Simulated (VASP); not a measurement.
# InSe2 (Pm) in VASP: single point with PBEsol

Aim: the single point of InSe2 with PBEsol.

All numbers are computed with VASP 6.6.1; they aren't measurements. Logs are shortened: lines on timing, memory, paths and dates and some standing lists are left out, and cuts for length are marked.

## Step 1: The cell of the first run

Symmetry: Pm, No. 6, monoclinic system. Conventional cell: a = 3.833 Å, b = 3.833 Å, c = 9.341 Å, α = 90.00°, β = 90.00°, γ = 90.00°. In (site symmetry m) has 9 Se at 2.79 to 3.36 Å within 3.7 Å. Within 3.5 Å of In (site symmetry m) lie 9 Se at 2.68 to 3.36 Å. Se (site symmetry m) has 5 In at 2.68 to 3.36 Å within 3.5 Å. Within 3.7 Å of Se (site symmetry m) lie 5 In at 2.79 to 3.16 Å. Se (site symmetry m) has 4 Se at 2.71 Å and 4 In at 3.36 Å within 3.6 Å. Se (site symmetry m) has 4 Se at 2.71 Å and 4 In at 3.36 Å within 3.6 Å.

## Step 2: Single point, PBEsol (atom 3 (Se) moved by (-0.100, -0.200) A along x and z)

INCAR reads:

```
PREC     = Accurate       # precision mode
ENCUT    = 520            # plane-wave cutoff, eV
EDIFF    = 1E-6           # SCF threshold, eV
ISMEAR   = 0              # smearing method
SIGMA    = 0.15           # smearing width, eV
LREAL    = False          # projectors in reciprocal space
LASPH    = True           # aspherical terms in the spheres
NELM     = 100            # most SCF steps
ALGO     = Normal         # electronic algorithm
ISIF     = 2              # what is computed and relaxed
LWAVE    = False          # write WAVECAR
LCHARG   = True           # write CHGCAR
GGA      = PS             # functional
LELF     = True           # ELF
LVHAR    = True         
NBANDS   = 34             # bands
```

KPOINTS reads:

```
regular mesh
0
Gamma
  12 12 6
```

POSCAR reads:

```
InSe2
1.0
    3.8327851473      0.0000000000      0.0000000000
    0.0000000000      3.8327851473      0.0000000000
    0.0000000000      0.0000000000      9.3405131992
In Se
2 4
Direct
    0.0000000000      0.5000000000      0.7051148767
    0.5000000000      0.0000000000      0.2948851233
   -0.0260906876      0.5000000000      0.3455758181
    0.5000000000      0.0000000000      0.6330120822
    0.0000000000      0.0000000000      0.0000000000
    0.5000000000      0.5000000000      0.0000000000
```

Potentials or basis: VASP PAW PBE potentials, release 64 (In_d, Se).

Launch:

```sh
> cat potpaw_PBE.64/In_d/POTCAR potpaw_PBE.64/Se/POTCAR > POTCAR
> mpirun -np 1 vasp_std > vasp.out
```

OUTCAR:

```text
PREC = Accurate
   ENCUT = 520
   EDIFF = 1E-6
   ISMEAR = 0
   LREAL = False
   LASPH = True
   NELM = 100
   ISIF = 2
   GGA = PS

 ion  position               nearest neighbor table
   1  0.000  0.500  0.705-   4 2.79   4 2.79   4 2.79   4 2.79   5 3.36   6 3.36   6 3.36   5 3.36
                             3 3.36
   2  0.500  0.000  0.295-   3 2.68   3 2.68   3 2.82   3 2.82   4 3.16   6 3.36   6 3.36   5 3.36
                             5 3.36
   3  0.974  0.500  0.346-   2 2.68   2 2.68   2 2.82   2 2.82   1 3.36
   4  0.500  0.000  0.633-   1 2.79   1 2.79   1 2.79   1 2.79   2 3.16
   5  0.000  0.000  0.000-   6 2.71   6 2.71   6 2.71   6 2.71   2 3.36   2 3.36   1 3.36   1 3.36

   6  0.500  0.500  0.000-   5 2.71   5 2.71   5 2.71   5 2.71   2 3.36   1 3.36   1 3.36   2 3.36

  LATTYP: Found a simple tetragonal cell.
 ALAT       =     3.8327851473
 C/A-ratio  =     2.4370041211

  Lattice vectors:

 A1 = (   3.8327851473,   0.0000000000,   0.0000000000)
 A2 = (   0.0000000000,   3.8327851473,   0.0000000000)
 A3 = (   0.0000000000,   0.0000000000,   9.3405131992)

Analysis of symmetry for initial positions (statically):
=====================================================================
 Subroutine PRICEL returns:
 Original cell was already a primitive cell.

 Routine SETGRP: Setting up the symmetry group for a
 simple tetragonal supercell.

 Subroutine GETGRP returns: Found  2 space group operations
 (whereof  2 operations were pure point group operations)
 out of a pool of 16 trial point group operations.

The static configuration has the point symmetry C_1h.

Analysis of symmetry for dynamics (positions and initial velocities):
=====================================================================
 Subroutine PRICEL returns:
 Original cell was already a primitive cell.

 Routine SETGRP: Setting up the symmetry group for a
 simple tetragonal supercell.

 Subroutine GETGRP returns: Found  2 space group operations
 (whereof  2 operations were pure point group operations)
 out of a pool of 16 trial point group operations.

The dynamic configuration has the point symmetry C_1h.

 Subroutine INISYM returns: Found  2 space group operations
 (whereof  2 operations are pure point group operations),
 and found     1 'primitive' translations

----------------------------------------------------------------------------------------

                                     Primitive cell

  volume of cell :     137.2144

  direct lattice vectors                    reciprocal lattice vectors
     3.832785147  0.000000000  0.000000000     0.260906876  0.000000000  0.000000000
     0.000000000  3.832785147  0.000000000     0.000000000  0.260906876  0.000000000
     0.000000000  0.000000000  9.340513199     0.000000000  0.000000000  0.107060499

  length of vectors
     3.832785147  3.832785147  9.340513199     0.260906876  0.260906876  0.107060499

  position of ions in fractional coordinates (direct lattice)
     0.000000000  0.500000000  0.705114877
     0.500000000  0.000000000  0.294885123
     0.973909312  0.500000000  0.345575818
     0.500000000  0.000000000  0.633012082
     0.000000000  0.000000000  0.000000000
     0.500000000  0.500000000  0.000000000

  ion indices of the primitive-cell ions
   primitive index   ion index
                 1           1
                 2           2
                 3           3
                 4           4
                 5           5
                 6           6

----------------------------------------------------------------------------------------

 KPOINTS: regular mesh

Automatic generation of k-mesh.
 Grid dimensions read from file:
 generate k-points for:   12   12    6

 Generating k-lattice:

  Cartesian coordinates                     Fractional coordinates (reciprocal lattice)
     0.021742240  0.000000000  0.000000000     0.083333333  0.000000000  0.000000000
     0.000000000  0.021742240  0.000000000     0.000000000  0.083333333  0.000000000
     0.000000000  0.000000000  0.017843416     0.000000000  0.000000000  0.166666667

  Length of vectors
     0.021742240  0.021742240  0.017843416

  Shift w.r.t. Gamma in fractional coordinates (k-lattice)
     0.000000000  0.000000000  0.000000000

 Subroutine IBZKPT returns following result:
 ===========================================

 Found    266 irreducible k-points:

 Following reciprocal coordinates:
            Coordinates               Weight
  0.000000  0.000000  0.000000      1.000000
  0.083333  0.000000  0.000000      2.000000
  0.000000  0.083333  0.000000      2.000000
  0.166667  0.000000  0.000000      2.000000
  0.000000  0.166667  0.000000      2.000000
  0.250000  0.000000  0.000000      2.000000
[... 16 lines left out ...]
  0.500000  0.083333  0.000000      2.000000
 -0.083333  0.500000  0.000000      2.000000
 [... further k-points ...]
   k-points           NKPTS =    266   k-points in BZ     NKDIM =    266   number of bands    NBANDS=     34
   number of dos      NEDOS =    301   number of ions     NIONS =      6
   total plane-waves  NPLWV =  63000
   dimension x,y,z NGX =    30 NGY =   30 NGZ =   70
   dimension x,y,z NGXF=    60 NGYF=   60 NGZF=  140
   ions per type =               2   4
   NGX,Y,Z   is equivalent  to a cutoff of  13.01, 13.01, 12.46 a.u.
   NGXF,Y,Z  is equivalent  to a cutoff of  26.02, 26.02, 24.92 a.u.
 SYSTEM =  unknown system
   PREC   = accura    normal or accurate (medium, high low for compatibility)
   ISTART =      0    job   : 0-new  1-cont  2-samecut
   ICHARG =      2    charge: 1-file 2-atom 10-const
   ISPIN  =      1    spin polarized calculation?
   LNONCOLLINEAR =      F non collinear calculations
   LSORBIT =      F    spin-orbit coupling
   LASPH  =      T    aspherical Exc in radial PAW
   ENCUT  =  520.0 eV  38.22 Ry    6.18 a.u.   7.13  7.13 17.37*2*pi/ulx,y,z
   NELM   =    100;   NELMIN=  2; NELMDL= -5     # of ELM steps
   EDIFF  = 0.1E-05   stopping-criterion for ELM
   LREAL  =      F    real-space projection
   EDIFFG = 0.1E-04   stopping-criterion for IOM
   NSW    =      0    number of steps for IOM
   IBRION =     -1    ionic relax: 0-MD 1-quasi-New 2-CG
   NFREE  =      0    steps in history (QN), initial steepest desc. (CG)
   ISIF   =      2    stress and relaxation
   ISYM   =      2    0-nonsym 1-usesym 2-fastsym
   POTIM  = 0.5000    time-step for ionic-motion
   TEBEG  =    0.0;   TEEND  =   0.0 temperature during run
   PSTRESS=    0.0 pullay stress
   NELECT =      50.0000    total number of electrons
   NUPDOWN=      -1.0000    fix difference up-down
   EMIN   =  10.00;   EMAX   =-10.00  energy-range for DOS
   EFERMI =   0.00;   METHOD = LEGACY
   ISMEAR =     0;   SIGMA  =   0.15  broadening in eV -4-tet -1-fermi 0-gaus
   EFERMI_NEDOS =   21; number of points for ismear=-14 and -15
   IALGO  =     38    algorithm
   IMIX   =      4    mixing-type and parameters
     AMIX     =   0.40;   BMIX     =  1.00
     AMIX_MAG =   1.60;   BMIX_MAG =  1.00
  volume/ion in A,a.u.               =      22.87       154.33
  Fermi-wavevector in a.u.,A,eV,Ry     =   1.169315  2.209685 18.603220  1.367298
  Thomas-Fermi vector in A             =   2.305790
   LORBIT       =      0    0 simple, 1 ext, 2 COOP (PROOUT), +10 PAW based schemes
   GGA     = PS    functional components
   LHFCALC =     F    Hartree Fock is set to
   AEXX    =    0.0000 exact exchange contribution
   IVDW    =     0    specifies the selected vdW correction
   LEPSILON=     F    determine dielectric tensor
   LRPA    =     F    only Hartree local field effects (RPA)
 non-spin polarized calculation
 Gauss-broadening in eV      SIGMA  =   0.15
  energy-cutoff  :      520.00
  volume of cell :      137.21
 maximum number of plane-waves:      3724
 NGX is ok and might be reduce to    30
   NGX = 15   NGY = 15   NGZ = 35

 number of electron      49.9999984 magnetization

 Free energy of the ion-electron system (eV)
  ---------------------------------------------------
  ext. energy  EPLUGINS =         0.00000000
  ---------------------------------------------------
  free energy    TOTEN  =       -22.68617982 eV

  energy without entropy =      -22.66919398  energy(sigma->0) =      -22.67768690

 E-fermi :   5.5315     XC(G=0): -10.3284

 val. band max:        5.5268365724   @ k =  -0.4167  -0.2500   0.3333
 cond. band min:       5.5466961077   @ k =  -0.3333  -0.2500   0.3333
 fundamental gap:      0.0198595353
 Fermi energy:         5.5314870932

 k-point     1 :       0.0000    0.0000    0.0000
  band No.  band energies     occupation
      1      -9.8716      2.00000
      2      -9.2175      2.00000
      3      -9.0859      2.00000
      4      -8.8939      2.00000
      5      -8.8550      2.00000
      6      -8.8404      2.00000
[... 26 lines left out ...]
     33      11.7676      0.00000
     34      11.9713      0.00000

 k-point     2 :       0.0833    0.0000    0.0000
  band No.  band energies     occupation
      1      -9.8136      2.00000
      2      -9.1985      2.00000
      3      -9.0699      2.00000
      4      -8.8888      2.00000
      5      -8.8501      2.00000
      6      -8.8464      2.00000
[... 26 lines left out ...]
     33      11.8046      0.00000
     34      11.8512      0.00000

 k-point     3 :       0.0000    0.0833    0.0000
  band No.  band energies     occupation
      1      -9.8136      2.00000
      2      -9.1987      2.00000
      3      -9.0699      2.00000
      4      -8.8894      2.00000
      5      -8.8502      2.00000
      6      -8.8467      2.00000
[... 26 lines left out ...]
     33      11.7523      0.00000
     34      11.9376      0.00000
[... 704 lines left out ...]
 k-point    23 :       0.5000    0.0833    0.0000
  band No.  band energies     occupation
      1      -9.0060      2.00000
      2      -8.9626      2.00000
      3      -8.9158      2.00000
      4      -8.8944      2.00000
      5      -8.8753      2.00000
      6      -8.8665      2.00000
[... 26 lines left out ...]
     33      11.1653      0.00000
     34      11.3446      0.00000

 k-point    24 :      -0.0833    0.5000    0.0000
  band No.  band energies     occupation
      1      -9.0180      2.00000
      2      -8.9640      2.00000
      3      -8.9116      2.00000
      4      -8.8920      2.00000
      5      -8.8747      2.00000
      6      -8.8666      2.00000
[... 26 lines left out ...]
     33      11.1940      0.00000
     34      11.3424      0.00000

 [... further k-points ...]
[... 5 lines left out ...]
  --------------------------------------------------------------------------------------
  -------------------------------------------------------------------------------------
  Total        0.2541060      0.3550999      0.4663971      0.0000000      0.0000000      0.0884347
  in kB        2.9670563      4.1463071      5.4458633      0.0000000      0.0000000      1.0326035
  external PRESSURE =       4.1864089 kB  Pullay stress =       0.0000000 kB

 VOLUME and BASIS-vectors are now :
 -----------------------------------------------------------------------------
  energy-cutoff  :      520.00
  volume of cell :      137.21
      direct lattice vectors                 reciprocal lattice vectors
     3.832785147  0.000000000  0.000000000     0.260906876  0.000000000  0.000000000
     0.000000000  3.832785147  0.000000000     0.000000000  0.260906876  0.000000000
     0.000000000  0.000000000  9.340513199     0.000000000  0.000000000  0.107060499

 POSITION                                       TOTAL-FORCE (eV/Angst)
 -----------------------------------------------------------------------------------
      0.00000      1.91639      6.58613         0.007913      0.000000      0.053973
      1.91639      0.00000      2.75438        -0.402017      0.000000     -0.026644
      3.73279      1.91639      3.22786         0.473249      0.000000      0.546745
      1.91639      0.00000      5.91266        -0.063193      0.000000     -0.208030
      0.00000      0.00000      0.00000        -0.004051      0.000000     -0.177556
      1.91639      1.91639      0.00000        -0.011901      0.000000     -0.188488
 -----------------------------------------------------------------------------------
    total drift:                               -0.000213      0.000000     -0.000098

  FREE ENERGIE OF THE ION-ELECTRON SYSTEM (eV)
  ---------------------------------------------------
  free  energy   TOTEN  =       -22.6861798196 eV

  energy  without entropy=      -22.6691939848  energy(sigma->0) =      -22.67768690
```

It took 17 min on 1 thread of Intel Xeon Platinum 8259CL at 2.50GHz (Skylake/Cascade Lake), shared host; peak memory 0.99 GiB.

Results:

* Free energy: -22.6862 eV
* Pressure: 0.4 GPa
* Largest force: 0.723 eV/Å
* Band gap on the k mesh: zero (band 25 reaches 6.33 eV, above the bottom of band 26 at 4.05 eV)

Forces in eV/Å, atoms in the order of the input:
```
In   0.008  0.000  0.054
In  -0.402  0.000 -0.027
Se   0.473  0.000  0.547
Se  -0.063  0.000 -0.208
Se  -0.004  0.000 -0.178
Se  -0.012  0.000 -0.188
```

Levels at points of the mesh, in eV from the Fermi level:
```csv
k point,band 21,band 22,band 23,band 24,band 25,band 26,band 27,band 28,band 29,band 30
"(0.00, 0.00, 0.00)",-2.10,-1.92,-1.90,-1.84,0.29,0.34,3.12,3.12,3.31,4.66
"(0.50, 0.00, 0.00)",-1.91,-1.89,-1.26,-1.10,-0.95,-0.87,2.01,2.41,3.00,3.18
"(0.00, 0.50, 0.00)",-1.90,-1.89,-1.25,-1.12,-0.90,-0.90,2.02,2.40,3.04,3.17
"(0.50, 0.50, 0.00)",-3.69,-3.56,-1.47,-1.46,-0.99,-0.99,2.57,2.73,4.15,4.16
"(0.00, 0.00, 0.50)",-2.54,-1.80,-1.80,-0.81,0.29,0.34,2.47,3.12,3.12,3.39
"(0.50, 0.00, 0.50)",-1.61,-1.56,-0.98,-0.89,-0.87,-0.69,1.29,1.67,3.56,3.70
"(0.00, 0.50, 0.50)",-1.61,-1.56,-0.93,-0.92,-0.88,-0.68,1.31,1.66,3.60,3.62
"(0.50, 0.50, 0.50)",-3.47,-3.32,-1.76,-1.72,-1.50,-1.49,3.52,3.75,4.90,4.90
```

Caveat: the cell differs from its parent crystal (atom 3 (Se) moved by (-0.100, -0.200) A along x and z); the PAW data sets were made with another functional, which shifts forces and pressure a little; spin-orbit coupling is left out, which moves the levels of the heavy elements.
